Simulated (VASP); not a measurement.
# Ge (Im-3m) in VASP: further runs, part 2 of 3

VASP 6.6.1.

## 3. Single point, LDA (17.01 Å³/atom)

This run uses another cell than the first one, of 17.01 Å³/atom.

Contents of INCAR:

```
PREC = Accurate
ENCUT = 500
EDIFF = 1E-6
ISMEAR = -1
SIGMA = 0.1
LREAL = False
LASPH = True
NELM = 120
ALGO = Normal
ISIF = 2
LWAVE = False
LCHARG = False
NBANDS = 13
GGA_COMPAT = False
```

Contents of KPOINTS:

```
Automatic mesh
0
Gamma
  18 18 18
```

Contents of POSCAR:

```
Ge
1.0
   -1.6201032663      1.6201032663      1.6201032663
    1.6201032663     -1.6201032663      1.6201032663
    1.6201032663      1.6201032663     -1.6201032663
Ge
1
Direct
    0.0000000000      0.0000000000      0.0000000000
```

Potentials or basis: VASP PAW LDA potentials, release 64 (Ge_d).

Command:

```
$ cat potpaw_LDA.64/Ge_d/POTCAR > POTCAR
$ mpirun -np 1 vasp_std > vasp.out
```

OUTCAR:

```text
PREC = Accurate
   ENCUT = 500
   EDIFF = 1E-6
   ISMEAR = -1
   LREAL = False
   LASPH = True
   NELM = 120
   ISIF = 2

 ion  position               nearest neighbor table
   1  0.000  0.000  0.000-

  LATTYP: Found a body centered cubic cell.
 ALAT       =     3.2402065326

  Lattice vectors:

 A1 = (  -1.6201032663,   1.6201032663,   1.6201032663)
 A2 = (   1.6201032663,  -1.6201032663,   1.6201032663)
 A3 = (   1.6201032663,   1.6201032663,  -1.6201032663)

Analysis of symmetry for initial positions (statically):
=====================================================================
 Subroutine PRICEL returns:
 Original cell was already a primitive cell.

 Routine SETGRP: Setting up the symmetry group for a
 body centered cubic supercell.

 Subroutine GETGRP returns: Found 48 space group operations
 (whereof 48 operations were pure point group operations)
 out of a pool of 48 trial point group operations.

The static configuration has the point symmetry O_h .

Analysis of symmetry for dynamics (positions and initial velocities):
=====================================================================
 Subroutine PRICEL returns:
 Original cell was already a primitive cell.

 Routine SETGRP: Setting up the symmetry group for a
 body centered cubic supercell.

 Subroutine GETGRP returns: Found 48 space group operations
 (whereof 48 operations were pure point group operations)
 out of a pool of 48 trial point group operations.

The dynamic configuration has the point symmetry O_h .

 Subroutine INISYM returns: Found 48 space group operations
 (whereof 48 operations are pure point group operations),
 and found     1 'primitive' translations

----------------------------------------------------------------------------------------

                                     Primitive cell

  volume of cell :      17.0094

  direct lattice vectors                    reciprocal lattice vectors
    -1.620103266  1.620103266  1.620103266     0.000000000  0.308622302  0.308622302
     1.620103266 -1.620103266  1.620103266     0.308622302  0.000000000  0.308622302
     1.620103266  1.620103266 -1.620103266     0.308622302  0.308622302  0.000000000

  length of vectors
     2.806101171  2.806101171  2.806101171     0.436457846  0.436457846  0.436457846

  position of ions in fractional coordinates (direct lattice)
     0.000000000  0.000000000  0.000000000

  ion indices of the primitive-cell ions
   primitive index   ion index
                 1           1

----------------------------------------------------------------------------------------

 KPOINTS: Automatic mesh

Automatic generation of k-mesh.
 Grid dimensions read from file:
 generate k-points for:   18   18   18

 Generating k-lattice:

  Cartesian coordinates                     Fractional coordinates (reciprocal lattice)
     0.000000000  0.017145683  0.017145683     0.055555556  0.000000000  0.000000000
     0.017145683  0.000000000  0.017145683     0.000000000  0.055555556  0.000000000
     0.017145683  0.017145683  0.000000000     0.000000000  0.000000000  0.055555556

  Length of vectors
     0.024247658  0.024247658  0.024247658

  Shift w.r.t. Gamma in fractional coordinates (k-lattice)
     0.000000000  0.000000000  0.000000000

 Subroutine IBZKPT returns following result:
 ===========================================

 Found    195 irreducible k-points:

 Following reciprocal coordinates:
            Coordinates               Weight
  0.000000  0.000000  0.000000      1.000000
  0.055556  0.000000  0.000000     12.000000
  0.111111  0.000000  0.000000     12.000000
  0.166667  0.000000  0.000000     12.000000
  0.222222  0.000000  0.000000     12.000000
  0.277778  0.000000  0.000000     12.000000
[... 16 lines left out ...]
  0.333333  0.111111 -0.000000     48.000000
  0.388889  0.111111  0.000000     48.000000
 [... further k-points ...]
   k-points           NKPTS =    195   k-points in BZ     NKDIM =    195   number of bands    NBANDS=     13
   number of dos      NEDOS =    301   number of ions     NIONS =      1
   total plane-waves  NPLWV =   8000
   dimension x,y,z NGX =    20 NGY =   20 NGZ =   20
   dimension x,y,z NGXF=    40 NGYF=   40 NGZF=   40
   ions per type =               1
   NGX,Y,Z   is equivalent  to a cutoff of  11.85, 11.85, 11.85 a.u.
   NGXF,Y,Z  is equivalent  to a cutoff of  23.70, 23.70, 23.70 a.u.
 SYSTEM =  unknown system
   PREC   = accura    normal or accurate (medium, high low for compatibility)
   ISTART =      0    job   : 0-new  1-cont  2-samecut
   ICHARG =      2    charge: 1-file 2-atom 10-const
   ISPIN  =      1    spin polarized calculation?
   LNONCOLLINEAR =      F non collinear calculations
   LSORBIT =      F    spin-orbit coupling
   LASPH  =      T    aspherical Exc in radial PAW
   ENCUT  =  500.0 eV  36.75 Ry    6.06 a.u.   5.12  5.12  5.12*2*pi/ulx,y,z
   NELM   =    120;   NELMIN=  2; NELMDL= -5     # of ELM steps
   EDIFF  = 0.1E-05   stopping-criterion for ELM
   LREAL  =      F    real-space projection
   EDIFFG = 0.1E-04   stopping-criterion for IOM
   NSW    =      0    number of steps for IOM
   IBRION =     -1    ionic relax: 0-MD 1-quasi-New 2-CG
   NFREE  =      0    steps in history (QN), initial steepest desc. (CG)
   ISIF   =      2    stress and relaxation
   ISYM   =      2    0-nonsym 1-usesym 2-fastsym
   POTIM  = 0.5000    time-step for ionic-motion
   TEBEG  =    0.0;   TEEND  =   0.0 temperature during run
   PSTRESS=    0.0 pullay stress
   NELECT =      14.0000    total number of electrons
   NUPDOWN=      -1.0000    fix difference up-down
   EMIN   =  10.00;   EMAX   =-10.00  energy-range for DOS
   EFERMI =   0.00;   METHOD = LEGACY
   ISMEAR =    -1;   SIGMA  =   0.10  broadening in eV -4-tet -1-fermi 0-gaus
   EFERMI_NEDOS =   21; number of points for ismear=-14 and -15
   IALGO  =     38    algorithm
   IMIX   =      4    mixing-type and parameters
     AMIX     =   0.40;   BMIX     =  1.00
     AMIX_MAG =   1.60;   BMIX_MAG =  1.00
  volume/ion in A,a.u.               =      17.01       114.78
  Fermi-wavevector in a.u.,A,eV,Ry     =   1.534222  2.899259 32.025890  2.353837
  Thomas-Fermi vector in A             =   2.641180
   LORBIT       =      0    0 simple, 1 ext, 2 COOP (PROOUT), +10 PAW based schemes
   GGA     = CA    functional components
   LHFCALC =     F    Hartree Fock is set to
   AEXX    =    0.0000 exact exchange contribution
   IVDW    =     0    specifies the selected vdW correction
   LEPSILON=     F    determine dielectric tensor
   LRPA    =     F    only Hartree local field effects (RPA)
 non-spin polarized calculation
  energy-cutoff  :      500.00
  volume of cell :       17.01
 maximum number of plane-waves:       444
   NGX = 11   NGY = 11   NGZ = 11

 number of electron      14.0000023 magnetization

 Free energy of the ion-electron system (eV)
  ---------------------------------------------------
  ext. energy  EPLUGINS =         0.00000000
  ---------------------------------------------------
  free energy    TOTEN  =        -4.87599355 eV

  energy without entropy =       -4.85733716  energy(sigma->0) =       -4.86666535

 E-fermi :   7.6754     XC(G=0): -12.1149

 val. band max:        7.6305878456   @ k =   0.2778   0.2778   0.1667
 cond. band min:       7.6783991174   @ k =  -0.3889  -0.4444   0.0556
 fundamental gap:      0.0478112718
 Fermi energy:         7.6754344481

 k-point     1 :       0.0000    0.0000    0.0000
  band No.  band energies     occupation
      1     -17.2072      2.00000
      2     -17.2072      2.00000
      3     -17.2072      2.00000
      4     -17.0906      2.00000
      5     -17.0906      2.00000
      6      -6.3910      2.00000
      7      17.8052      0.00000
      8      17.8052      0.00000
      9      17.8052      0.00000
     10      23.5123      0.00000
     11      23.5123      0.00000
     12      23.5123      0.00000
     13      25.3364      0.00000

 k-point     2 :       0.0556    0.0000    0.0000
  band No.  band energies     occupation
      1     -17.2085      2.00000
      2     -17.2056      2.00000
      3     -17.2017      2.00000
      4     -17.0920      2.00000
      5     -17.0907      2.00000
      6      -6.3027      2.00000
      7      17.0702      0.00000
      8      17.4307      0.00000
      9      17.7043      0.00000
     10      22.7736      0.00000
     11      22.8550      0.00000
[... 339 lines left out ...]
 k-point    24 :       0.3889    0.1111    0.0000
  band No.  band energies     occupation
      1     -17.2396      2.00000
      2     -17.1946      2.00000
      3     -17.0999      2.00000
      4     -17.0971      2.00000
      5     -17.0348      2.00000
      6      -0.6040      2.00000
      7       3.0565      2.00000
      8      10.5991      0.00000
      9      13.7836      0.00000
     10      18.7191      0.00000
     11      21.0945      0.00000
     12      26.1860      0.00000
     13      29.0954      0.00000

 [... further k-points ...]
[... 5 lines left out ...]
  --------------------------------------------------------------------------------------
  -------------------------------------------------------------------------------------
  Total        0.4781501      0.4781501      0.4781501      0.0000000      0.0000000     -0.0000000
  in kB       45.0387967     45.0387967     45.0387967      0.0000000      0.0000000     -0.0000000
  external PRESSURE =      45.0387967 kB  Pullay stress =       0.0000000 kB

 VOLUME and BASIS-vectors are now :
 -----------------------------------------------------------------------------
  energy-cutoff  :      500.00
  volume of cell :       17.01
      direct lattice vectors                 reciprocal lattice vectors
    -1.620103266  1.620103266  1.620103266     0.000000000  0.308622302  0.308622302
     1.620103266 -1.620103266  1.620103266     0.308622302  0.000000000  0.308622302
     1.620103266  1.620103266 -1.620103266     0.308622302  0.308622302  0.000000000

 POSITION                                       TOTAL-FORCE (eV/Angst)
 -----------------------------------------------------------------------------------
      0.00000      0.00000      0.00000         0.000000      0.000000      0.000000
 -----------------------------------------------------------------------------------
    total drift:                                0.000000     -0.000000      0.000000

  FREE ENERGIE OF THE ION-ELECTRON SYSTEM (eV)
  ---------------------------------------------------
  free  energy   TOTEN  =        -4.8759935509 eV

  energy  without entropy=       -4.8573371567  energy(sigma->0) =       -4.86666535
```

stdout:

```text
POSCAR found type information on POSCAR Ge
 POSCAR found :  1 types and       1 ions
 scaLAPACK will be used
 LDA part: xc-table for (Slater(with rela. corr.)+CA(PZ))
 , standard interpolation
 POSCAR, INCAR and KPOINTS ok, starting setup
 FFT: planning ... GRIDC
 FFT: planning ... GRID_SOFT
 FFT: planning ... GRID
 WAVECAR not read
 entering main loop
```

Run time: 19 s. Hardware: 1 thread of Intel Xeon (Emerald Rapids), shared host; peak memory 0.14 GiB.

What came out:

```yaml
Free_energy: -4.8760 eV
Pressure: 4.5 GPa
Band_gap_on_the_k_mesh: zero (bands 7 and 8 overlap by 13.54 eV)
```

Levels at points of the mesh, in eV from the Fermi level:
| k point | band 5 | band 6 | band 7 | band 8 | band 9 | band 10 |
| --- | --- | --- | --- | --- | --- | --- |
| (0.00, 0.00, 0.00) | -24.77 | -14.07 | 10.13 | 10.13 | 10.13 | 15.84 |
| (0.50, 0.00, 0.00) | -24.70 | -7.66 | -5.91 | 4.76 | 7.23 | 10.15 |
| (0.50, 0.50, 0.50) | -24.71 | -2.01 | -0.58 | -0.58 | -0.58 | 4.40 |

Caveat: the cell stands under pressure.

(Continued in part 3 of 3.)

The gap in the log of VASP goes by the Fermi energy; the results here count the filled bands.